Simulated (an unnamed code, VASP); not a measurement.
# Te: VASP beside the unnamed code

```
Te
1.0
     0.00000    2.39915    2.45334
     2.39915    0.00000    2.45334
     2.39915    2.39915    0.00000
Te
1
Direct
  0.00000 0.00000 0.00000
```

Change from the starting cell: z stretched by +1.5 % at fixed volume.

Alike in both runs: task single point; functional PBE; k mesh 14 × 14 × 14; occupations fermi-dirac, width 0.05 eV; no spin polarisation.

|  | VASP | unnamed code |
| --- | --- | --- |
| version | VASP 6.6.1 | unnamed code |
| potentials or method | VASP PAW PBE potentials, release 64 (Te), cutoff 520 eV | all-electron LAPW, scalar-relativistic |

VASP gave:

- pressure (GPa): -0.1
- traceless stress, the component that is largest in VASP (GPa): 0.34

Task: Estimate the unnamed code's values.

Result: Pressure (GPa): 0.0; traceless stress, the component that is largest in VASP (GPa): 0.34.

The unnamed code ran all-electron here, and VASP with PAW potentials.

Neither program's run includes spin-orbit coupling.
